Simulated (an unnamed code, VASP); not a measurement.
**Two plane-wave programs on TePb3Se2**

```
CELL_PARAMETERS angstrom
-2.21352 2.21352 9.39115
2.21352 -2.21352 9.39115
2.21352 2.21352 -9.39115
ATOMIC_POSITIONS crystal
Te 0.00000 0.00000 0.00000
Pb 0.83333 0.83333 0.00000
Pb 0.50000 0.50000 0.00000
Pb 0.16667 0.16667 0.00000
Se 0.66667 0.66667 0.00000
Se 0.33333 0.33333 0.00000
```

Alike in both runs: task relaxation of cell and atoms; functional PBE; k mesh 6 × 6 × 6; occupations gaussian, width 0.1 eV; no spin polarisation.

|  | VASP | unnamed code |
| --- | --- | --- |
| version | VASP 6.6.1 | unnamed code |
| potentials or method | VASP PAW PBE potentials, release 64 (Te, Pb_d, Se) | scalar-relativistic, plane waves, PAW |
| plane-wave cutoff (eV) | 600 | 420 |
| valence electrons in the cell | 60 | 90 |

```tsv
	VASP	unnamed code	unnamed code less VASP
gap on the k mesh at the Fermi level, each at its own relaxed structure (eV)	0.42	0.42	-0.003
relaxed volume (Å³/atom)	32.00	32.04	+0.037
relaxed length of the cell vector where the two differ most in proportion (Å)	10.026	10.032	+0.0057
```

VASP's potentials hold 60 valence electrons a cell and the unnamed code's 90, so a difference there can come from the potentials and not from the codes.

Spin-orbit coupling is off throughout.

Run times:

|  | VASP | unnamed code |
| --- | --- | --- |
| wall time | not given | 70 s |
| run on | 1 core | 1 thread |
| processor | Intel Xeon 6975P-C (Granite Rapids) | Intel Xeon Platinum 8259CL (Skylake/Cascade Lake) |
| launch command | `mpirun -np 1 vasp_std > vasp.out` | `dft run input.yaml --threads 1 --pin off --max-ram 2560MiB --backend cpu --events-out ev --progress --plain --runs-dir out` |

Each time is that of a single run on a shared host, so it is rough. The unnamed code's time covers its whole relaxation, of 4 steps. The unnamed code was a development build.
